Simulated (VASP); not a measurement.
# SrTe2Pb (P4/nmm) in VASP: single point with PBE

Aim: the single point of SrTe2Pb with PBE.

All numbers are computed with VASP 6.6.1; they aren't measurements. Logs are shortened: lines on timing, memory, paths and dates and some standing lists are left out, and cuts for length are marked.

**1. The cell of the first run**

It takes space group P4/nmm (No. 129, tetragonal). Conventional cell: a = 4.646 Å, b = 4.646 Å, c = 13.203 Å, α = 90.00°, β = 90.00°, γ = 90.00°. Pb (site symmetry 4mm) has 6 Te at 3.26 to 3.29 Å within 4.3 Å. Te (site symmetry 4mm) has 5 Pb at 3.26 to 3.29 Å and 1 Sr at 3.31 Å within 4.3 Å. Within 4.3 Å of Te (site symmetry 4mm) lie 5 Sr at 3.29 to 3.35 Å and 1 Pb at 3.29 Å. Sr (site symmetry 4mm) has 6 Te at 3.29 to 3.35 Å within 4.3 Å.

**2. Single point, PBE**

Contents of INCAR:

```
PREC     = Accurate       # precision mode
ENCUT    = 400            # plane-wave cutoff, eV
EDIFF    = 1E-6           # SCF threshold, eV
ISMEAR   = 0              # smearing method
SIGMA    = 0.03           # smearing width, eV
LREAL    = F              # projectors in reciprocal space
LASPH    = T              # aspherical terms in the spheres
NELM     = 120            # most SCF steps
ALGO     = Normal         # electronic algorithm
ISIF     = 2              # what is computed and relaxed
LWAVE    = F              # write WAVECAR
LCHARG   = F              # write CHGCAR
GGA      = PE             # functional
NBANDS   = 46             # bands
GGA_COMPAT= F
```

Contents of KPOINTS:

```
Automatic mesh
0
Gamma
  6 6 2
```

Contents of POSCAR:

```
SrTe2Pb
1.0
    4.6456710126      0.0000000000      0.0000000000
    0.0000000000      4.6456710126      0.0000000000
    0.0000000000      0.0000000000     13.2026737893
Pb Te Sr
2 4 2
Direct
    0.0000000000      0.0000000000     -0.0002826751
    0.5000000000      0.5000000000      0.2496062316
    0.5000000000      0.5000000000      0.0027045047
    0.0000000000      0.0000000000      0.2466190517
    0.5000000000      0.5000000000      0.4985189015
    0.0000000000      0.0000000000      0.7508046550
    0.0000000000      0.0000000000      0.4971967800
    0.5000000000      0.5000000000      0.7521267764
```

Potentials or basis: VASP PAW PBE potentials, release 64 (Pb_d, Te, Sr_sv).

The run is started by

```console
$ cat potpaw_PBE.64/Pb_d/POTCAR potpaw_PBE.64/Te/POTCAR potpaw_PBE.64/Sr_sv/POTCAR > POTCAR
$ mpirun -np 1 vasp_std > vasp.out
```

OUTCAR:

```text
PREC = Accurate
   ENCUT = 400
   EDIFF = 1E-6
   ISMEAR = 0
   LREAL = F
   LASPH = T
   NELM = 120
   ISIF = 2
   GGA = PE

 ion  position               nearest neighbor table
   1  0.000  0.000  1.000-   4 3.26   3 3.29   3 3.29   3 3.29   3 3.29   6 3.29   8 4.63   8 4.63
                             8 4.63   8 4.63
   2  0.500  0.500  0.250-   3 3.26   4 3.29   4 3.29   4 3.29   4 3.29   5 3.29   7 4.63   7 4.63
                             7 4.63   7 4.63
   3  0.500  0.500  0.003-   2 3.26   1 3.29   1 3.29   1 3.29   1 3.29   8 3.31
   4  0.000  0.000  0.247-   1 3.26   2 3.29   2 3.29   2 3.29   2 3.29   7 3.31
   5  0.500  0.500  0.499-   7 3.29   7 3.29   7 3.29   7 3.29   2 3.29   8 3.35
   6  0.000  0.000  0.751-   8 3.29   8 3.29   8 3.29   8 3.29   1 3.29   7 3.35
   7  0.000  0.000  0.497-   5 3.29   5 3.29   5 3.29   5 3.29   4 3.31   6 3.35   2 4.63   2 4.63
                             2 4.63   2 4.63   8 4.70   8 4.70   8 4.70   8 4.70
   8  0.500  0.500  0.752-   6 3.29   6 3.29   6 3.29   6 3.29   3 3.31   5 3.35   1 4.63   1 4.63
                             1 4.63   1 4.63   7 4.70   7 4.70   7 4.70   7 4.70

  LATTYP: Found a simple tetragonal cell.
 ALAT       =     4.6456710126
 C/A-ratio  =     2.8419304237

  Lattice vectors:

 A1 = (   4.6456710126,   0.0000000000,   0.0000000000)
 A2 = (   0.0000000000,   4.6456710126,   0.0000000000)
 A3 = (   0.0000000000,   0.0000000000,  13.2026737893)

Analysis of symmetry for initial positions (statically):
=====================================================================
 Subroutine PRICEL returns:
 Original cell was already a primitive cell.

 Routine SETGRP: Setting up the symmetry group for a
 simple tetragonal supercell.

 Subroutine GETGRP returns: Found 16 space group operations
 (whereof  8 operations were pure point group operations)
 out of a pool of 16 trial point group operations.

The static configuration has the point symmetry C_4v.
 The point group associated with its full space group is D_4h.

Analysis of symmetry for dynamics (positions and initial velocities):
=====================================================================
 Subroutine PRICEL returns:
 Original cell was already a primitive cell.

 Routine SETGRP: Setting up the symmetry group for a
 simple tetragonal supercell.

 Subroutine GETGRP returns: Found 16 space group operations
 (whereof  8 operations were pure point group operations)
 out of a pool of 16 trial point group operations.

The dynamic configuration has the point symmetry C_4v.
 The point group associated with its full space group is D_4h.

 Subroutine INISYM returns: Found 16 space group operations
 (whereof  8 operations are pure point group operations),
 and found     1 'primitive' translations

----------------------------------------------------------------------------------------

                                     Primitive cell

  volume of cell :     284.9435

  direct lattice vectors                    reciprocal lattice vectors
     4.645671013  0.000000000  0.000000000     0.215254158  0.000000000  0.000000000
     0.000000000  4.645671013  0.000000000     0.000000000  0.215254158  0.000000000
     0.000000000  0.000000000 13.202673789     0.000000000  0.000000000  0.075742233

  length of vectors
     4.645671013  4.645671013 13.202673789     0.215254158  0.215254158  0.075742233

  position of ions in fractional coordinates (direct lattice)
     0.000000000  0.000000000  0.999717325
     0.500000000  0.500000000  0.249606232
     0.500000000  0.500000000  0.002704505
     0.000000000  0.000000000  0.246619052
     0.500000000  0.500000000  0.498518901
     0.000000000  0.000000000  0.750804655
     0.000000000  0.000000000  0.497196780
     0.500000000  0.500000000  0.752126776

  ion indices of the primitive-cell ions
   primitive index   ion index
                 1           1
                 2           2
                 3           3
                 4           4
                 5           5
                 6           6
                 7           7
                 8           8

----------------------------------------------------------------------------------------

 KPOINTS: Automatic mesh

Automatic generation of k-mesh.
 Grid dimensions read from file:
 generate k-points for:    6    6    2

 Generating k-lattice:

  Cartesian coordinates                     Fractional coordinates (reciprocal lattice)
     0.035875693  0.000000000  0.000000000     0.166666667  0.000000000  0.000000000
     0.000000000  0.035875693  0.000000000     0.000000000  0.166666667  0.000000000
     0.000000000  0.000000000  0.037871117     0.000000000  0.000000000  0.500000000

  Length of vectors
     0.035875693  0.035875693  0.037871117

  Shift w.r.t. Gamma in fractional coordinates (k-lattice)
     0.000000000  0.000000000  0.000000000

 Subroutine IBZKPT returns following result:
 ===========================================

 Found     20 irreducible k-points:

 Following reciprocal coordinates:
            Coordinates               Weight
  0.000000  0.000000  0.000000      1.000000
  0.166667  0.000000  0.000000      4.000000
  0.333333  0.000000  0.000000      4.000000
  0.500000  0.000000  0.000000      2.000000
  0.166667  0.166667  0.000000      4.000000
  0.333333  0.166667  0.000000      8.000000
[... 12 lines left out ...]
  0.500000  0.333333  0.500000      4.000000
  0.500000  0.500000  0.500000      1.000000
   k-points           NKPTS =     20   k-points in BZ     NKDIM =     20   number of bands    NBANDS=     46
   number of dos      NEDOS =    301   number of ions     NIONS =      8
   total plane-waves  NPLWV =  81000
   dimension x,y,z NGX =    30 NGY =   30 NGZ =   90
   dimension x,y,z NGXF=    60 NGYF=   60 NGZF=  180
   ions per type =               2   4   2
   NGX,Y,Z   is equivalent  to a cutoff of  10.74, 10.74, 11.33 a.u.
   NGXF,Y,Z  is equivalent  to a cutoff of  21.47, 21.47, 22.67 a.u.
 SYSTEM =  unknown system
   PREC   = accura    normal or accurate (medium, high low for compatibility)
   ISTART =      0    job   : 0-new  1-cont  2-samecut
   ICHARG =      2    charge: 1-file 2-atom 10-const
   ISPIN  =      1    spin polarized calculation?
   LNONCOLLINEAR =      F non collinear calculations
   LSORBIT =      F    spin-orbit coupling
   LASPH  =      T    aspherical Exc in radial PAW
   ENCUT  =  400.0 eV  29.40 Ry    5.42 a.u.   7.58  7.58 21.53*2*pi/ulx,y,z
   NELM   =    120;   NELMIN=  2; NELMDL= -5     # of ELM steps
   EDIFF  = 0.1E-05   stopping-criterion for ELM
   LREAL  =      F    real-space projection
   EDIFFG = 0.1E-04   stopping-criterion for IOM
   NSW    =      0    number of steps for IOM
   IBRION =     -1    ionic relax: 0-MD 1-quasi-New 2-CG
   NFREE  =      0    steps in history (QN), initial steepest desc. (CG)
   ISIF   =      2    stress and relaxation
   ISYM   =      2    0-nonsym 1-usesym 2-fastsym
   POTIM  = 0.5000    time-step for ionic-motion
   TEBEG  =    0.0;   TEEND  =   0.0 temperature during run
   PSTRESS=    0.0 pullay stress
   NELECT =      72.0000    total number of electrons
   NUPDOWN=      -1.0000    fix difference up-down
   EMIN   =  10.00;   EMAX   =-10.00  energy-range for DOS
   EFERMI =   0.00;   METHOD = LEGACY
   ISMEAR =     0;   SIGMA  =   0.03  broadening in eV -4-tet -1-fermi 0-gaus
   EFERMI_NEDOS =   21; number of points for ismear=-14 and -15
   IALGO  =     38    algorithm
   IMIX   =      4    mixing-type and parameters
     AMIX     =   0.40;   BMIX     =  1.00
     AMIX_MAG =   1.60;   BMIX_MAG =  1.00
  volume/ion in A,a.u.               =      35.62       240.36
  Fermi-wavevector in a.u.,A,eV,Ry     =   1.034982  1.955832 14.574390  1.071187
  Thomas-Fermi vector in A             =   2.169303
   LORBIT       =      0    0 simple, 1 ext, 2 COOP (PROOUT), +10 PAW based schemes
   GGA     = PE    functional components
   LHFCALC =     F    Hartree Fock is set to
   AEXX    =    0.0000 exact exchange contribution
   IVDW    =     0    specifies the selected vdW correction
   LEPSILON=     F    determine dielectric tensor
   LRPA    =     F    only Hartree local field effects (RPA)
 non-spin polarized calculation
 Gauss-broadening in eV      SIGMA  =   0.03
  energy-cutoff  :      400.00
  volume of cell :      284.94
 maximum number of plane-waves:      5224
   NGX = 15   NGY = 15   NGZ = 43

 number of electron      71.9999971 magnetization

 Free energy of the ion-electron system (eV)
  ---------------------------------------------------
  ext. energy  EPLUGINS =         0.00000000
  ---------------------------------------------------
  free energy    TOTEN  =       -31.46007541 eV

  energy without entropy =      -31.46007541  energy(sigma->0) =      -31.46007541

 E-fermi :   4.1184     XC(G=0):  -8.8596

 val. band max:        3.9106057248   @ k =   0.5000   0.0000   0.5000
 cond. band min:       5.4227008783   @ k =   0.5000   0.0000   0.0000
 fundamental gap:      1.5120951534
 Fermi energy:         4.1183799513

 k-point     1 :       0.0000    0.0000    0.0000
  band No.  band energies     occupation
      1     -30.7480      2.00000
      2     -30.7449      2.00000
      3     -12.8321      2.00000
      4     -12.7859      2.00000
      5     -12.7732      2.00000
      6     -12.7732      2.00000
[... 38 lines left out ...]
     45       8.1319      0.00000
     46       8.1846      0.00000

 k-point     2 :       0.1667    0.0000    0.0000
  band No.  band energies     occupation
      1     -30.7473      2.00000
      2     -30.7447      2.00000
      3     -12.8321      2.00000
      4     -12.8063      2.00000
      5     -12.7750      2.00000
      6     -12.7743      2.00000
[... 874 lines left out ...]
 k-point    20 :       0.5000    0.5000    0.5000
  band No.  band energies     occupation
      1     -30.7428      2.00000
      2     -30.7428      2.00000
      3     -12.8287      2.00000
      4     -12.8287      2.00000
      5     -12.8026      2.00000
      6     -12.8026      2.00000
[... 38 lines left out ...]
     45       9.7552      0.00000
     46       9.7825      0.00000

------------------------ aborting loop because EDIFF is reached ----------------------------------------

  FORCE on cell =-STRESS in cart. coord.  units (eV):
  Direction    XX          YY          ZZ          XY          YZ          ZX
  --------------------------------------------------------------------------------------
  -------------------------------------------------------------------------------------
  Total        2.1445384      2.1445384      2.2619168      0.0000000      0.0000000     -0.0000000
  in kB       12.0582869     12.0582869     12.7182812      0.0000000      0.0000000     -0.0000000
  external PRESSURE =      12.2782850 kB  Pullay stress =       0.0000000 kB

 VOLUME and BASIS-vectors are now :
 -----------------------------------------------------------------------------
  energy-cutoff  :      400.00
  volume of cell :      284.94
      direct lattice vectors                 reciprocal lattice vectors
     4.645671013  0.000000000  0.000000000     0.215254158  0.000000000  0.000000000
     0.000000000  4.645671013  0.000000000     0.000000000  0.215254158  0.000000000
     0.000000000  0.000000000 13.202673789     0.000000000  0.000000000  0.075742233

 POSITION                                       TOTAL-FORCE (eV/Angst)
 -----------------------------------------------------------------------------------
      0.00000      0.00000     13.19894        -0.000000      0.000000      0.006882
      2.32284      2.32284      3.29547        -0.000000     -0.000000     -0.006882
      2.32284      2.32284      0.03571         0.000000     -0.000000      0.009603
      0.00000      0.00000      3.25603        -0.000000      0.000000     -0.009603
      2.32284      2.32284      6.58178        -0.000000     -0.000000     -0.008969
      0.00000      0.00000      9.91263        -0.000000      0.000000      0.008969
      0.00000      0.00000      6.56433        -0.000000     -0.000000      0.007476
      2.32284      2.32284      9.93008        -0.000000      0.000000     -0.007476
 -----------------------------------------------------------------------------------
    total drift:                                0.000000      0.000000      0.000032

  FREE ENERGIE OF THE ION-ELECTRON SYSTEM (eV)
  ---------------------------------------------------
  free  energy   TOTEN  =       -31.4600754103 eV

  energy  without entropy=      -31.4600754103  energy(sigma->0) =      -31.46007541
```

It took 3.6 min on 1 thread of Intel Xeon 8481C, shared host; peak memory 0.37 GiB.

What came out:

| Property | Result |
| --- | --- |
| Free energy | -31.4601 eV |
| Pressure | 1.2 GPa |
| Largest force | 0.010 eV/Å |
| Band gap on the k mesh | 1.51 eV (least direct gap 1.54 eV) |

Forces in eV/Å, atoms in the order of the input:
```
Pb   0.000  0.000  0.007
Pb   0.000  0.000 -0.007
Te   0.000  0.000  0.010
Te   0.000  0.000 -0.010
Te   0.000  0.000 -0.009
Te   0.000  0.000  0.009
Sr   0.000  0.000  0.007
Sr   0.000  0.000 -0.007
```

Caveat: spin-orbit coupling is left out, which moves the levels of the heavy elements. A k mesh can miss the band edges.
